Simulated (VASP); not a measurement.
# Rh: single point with LDA

Crystal: Rh.

```
Rh
1.0
     2.67232    0.00000    0.00000
    -1.33616    2.31430    0.00000
     0.00000    0.00000    4.30625
Rh
2
Direct
  0.66667 0.33333 0.75000
  0.33333 0.66667 0.25000
```

This isn't the form of Rh at room conditions, which is fcc.

| Quantity | Value |
| --- | --- |
| Program | VASP 6.6.1 |
| Task | single point |
| Functional | LDA |
| Potentials or basis | VASP PAW LDA potentials, release 64 (Rh_pv) |
| Cutoff | 520 eV |
| k mesh | 18 × 18 × 10 |
| Occupations | fermi-dirac, width 0.15 eV |
| Spin | no spin polarisation |

```yaml
Pressure: 0.9 GPa
Band_gap_on_the_k_mesh: zero (bands 15 and 16 overlap by 2.58 eV)
```

Levels at points of the mesh, in eV from the Fermi level:
| k point | band 11 | band 12 | band 13 | band 14 | band 15 | band 16 | band 17 | band 18 | band 19 | band 20 |
| --- | --- | --- | --- | --- | --- | --- | --- | --- | --- | --- |
| (0.00, 0.00, 0.00) | -3.21 | -2.64 | -2.64 | -2.03 | -2.03 | 0.17 | 0.17 | 0.70 | 8.97 | 15.83 |
| (0.50, 0.00, 0.00) | -2.83 | -2.34 | -2.29 | 0.46 | 0.72 | 0.80 | 3.14 | 5.29 | 10.52 | 11.07 |
| (0.00, 0.00, 0.50) | -3.33 | -3.33 | -3.33 | -3.33 | -0.44 | -0.44 | -0.44 | -0.44 | 14.98 | 14.98 |
| (0.50, 0.00, 0.50) | -1.77 | -1.77 | -0.33 | -0.33 | 0.66 | 0.66 | 2.71 | 2.71 | 9.62 | 9.62 |

Wall time 36 s on 1 thread of Intel(R) Xeon(R) 6975P-C (Granite Rapids), on a shared host, peak memory 0.2 GiB.
